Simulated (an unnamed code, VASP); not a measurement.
# Bi: VASP beside the unnamed code

Contents of INCAR:

```
SYSTEM = Bi
PREC = Accurate
ENCUT = 500
EDIFF = 1E-7
ISMEAR = 0
SIGMA = 0.1
LREAL = .FALSE.
LASPH = .TRUE.
NELM = 120
ALGO = Normal
ISIF = 3
LWAVE = .FALSE.
LCHARG = .FALSE.
GGA = PE
IBRION = 2
NSW = 90
EDIFFG = -0.04
GGA_COMPAT = .FALSE.
NELMIN = 4
```

Contents of KPOINTS:

```
regular mesh
0
G
  2 2 6
  0 0 0
```

Contents of POSCAR:

```
Bi
1.0
    8.0508242900      0.0000000000      0.0000000000
    0.0000000000      8.0508242900      0.0000000000
    0.0000000000      0.0000000000      2.9521124300
Bi
6
Direct
    0.1767953900      0.3232046100      0.0000000000
    0.3232046100      0.8232046100      0.0000000000
    0.8232046100      0.6767953900      0.0000000000
    0.6767953900      0.1767953900      0.0000000000
    0.0000000000      0.0000000000      0.0000000000
    0.5000000000      0.5000000000      0.0000000000
```

Input for the unnamed code:

```yaml
crystal:
  lattice:
    - [8.05082429, 0.0, 0.0]
    - [0.0, 8.05082429, 0.0]
    - [0.0, 0.0, 2.95211243]
  atoms:
    - { symbol: Bi, position: [0.17679539, 0.32320461, 0.0] }
    - { symbol: Bi, position: [0.32320461, 0.82320461, 0.0] }
    - { symbol: Bi, position: [0.82320461, 0.67679539, 0.0] }
    - { symbol: Bi, position: [0.67679539, 0.17679539, 0.0] }
    - { symbol: Bi, position: [0.0, 0.0, 0.0] }
    - { symbol: Bi, position: [0.5, 0.5, 0.0] }
basis:
  ecutwfc: 420
kpoints:
  mp_grid: { grid: [2, 2, 6] }
hamiltonian:
  xc: pbe
scf:
  occupations: { method: gaussian, width: 0.1 }
  lower_state_search: "off"
output:
  forces: true
  stress: true
  eigenvalues: true
relax:
  adjacent_minimum: "off"
  f_tol: 0.04
  max_steps: 70
  cell: { stress_tol: 0.4 }
```

Alike in both runs: task relaxation of cell and atoms; functional PBE; k mesh 2 × 2 × 6; occupations gaussian, width 0.1 eV; no spin polarisation.

|  | VASP | unnamed code |
| --- | --- | --- |
| version | VASP 6.6.1 | unnamed code |
| potentials or method | VASP PAW PBE potentials, release 64 (Bi_d), cutoff 500 eV | scalar-relativistic, plane waves, PAW |
| valence electrons in the cell | 90 | 90 |

```csv
,VASP,unnamed code,unnamed code less VASP
"gap on the k mesh at the Fermi level, each at its own relaxed structure (eV)",none,none,-
relaxed volume (Å³/atom),38.04,38.03,-0.015
relaxed length of the cell vector where the two differ most in proportion (Å),3.248,3.250,+0.0016
```

A gap of «none» marks a metal or a gap that the smearing closes.

The k mesh is coarse, so the values compare programs but aren't converged. Neither program's run includes spin-orbit coupling. Noted on VASP's run: the volume moved by over 15 %.

Cost of the runs:

|  | VASP | unnamed code |
| --- | --- | --- |
| wall time | not given | 91 s |
| run on | 1 core | 1 thread |
| processor | AMD EPYC 7R13 (Zen 3) | Arm Neoverse V1 |
| launch command | `mpirun -np 1 vasp_std > vasp.out` | `dft run input.yaml --threads 1 --pin off --max-ram 2560MiB --backend cpu --events-out ev --progress --plain --runs-dir out` |

Each run was timed once on a shared host, so it is rough. The unnamed code's time covers its whole relaxation, of 9 steps. The unnamed code was a development build. These times show the scale of the cost.
